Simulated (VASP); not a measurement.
Here is a VASP 6.6.1 calculation.

File INCAR:

```
PREC = Accurate
ENCUT = 520
EDIFF = 1E-6
ISMEAR = 0
SIGMA = 0.01
LREAL = False
LASPH = True
NELM = 120
ALGO = Normal
ISIF = 2
LWAVE = False
LCHARG = False
LDIPOL = True
IDIPOL = 3
DIPOL = 0.5 0.5 0.373
GGA = PE
NBANDS = 17
GGA_COMPAT = False
NELMDL = -8
```

File KPOINTS:

```
regular mesh
0
Gamma
  12 12 1
```

The input POSCAR:

```
BO
1.0
    2.4314860395      0.0000000000      0.0000000000
   -1.2157430197      2.1057286792      0.0000000000
    0.0000000000      0.0000000000     29.4683200024
B O
2 2
Direct
    0.3333333333      0.6666666667      0.4032826035
    0.3333333333      0.6666666667      0.3432818426
    0.6666666667      0.3333333333      0.4225129255
    0.6666666667      0.3333333333      0.3240515206
```

Potentials or basis: VASP PAW PBE potentials, release 64 (B, O).

Run with:

```bash
$ cat potpaw_PBE.64/B/POTCAR potpaw_PBE.64/O/POTCAR > POTCAR
$ mpirun -np 1 vasp_std > vasp.out
```

(1) Predict the band gap on the k mesh.

(2) What does it give for the largest force?

Answers

(1) 4.81 eV (least direct gap 5.97 eV).

(2) 0.296 eV/Å.

The PBE single point behind this (4 atoms in its input) took 85 s of wall time on one MPI rank of Intel Xeon 8481C. The host was shared with other jobs.
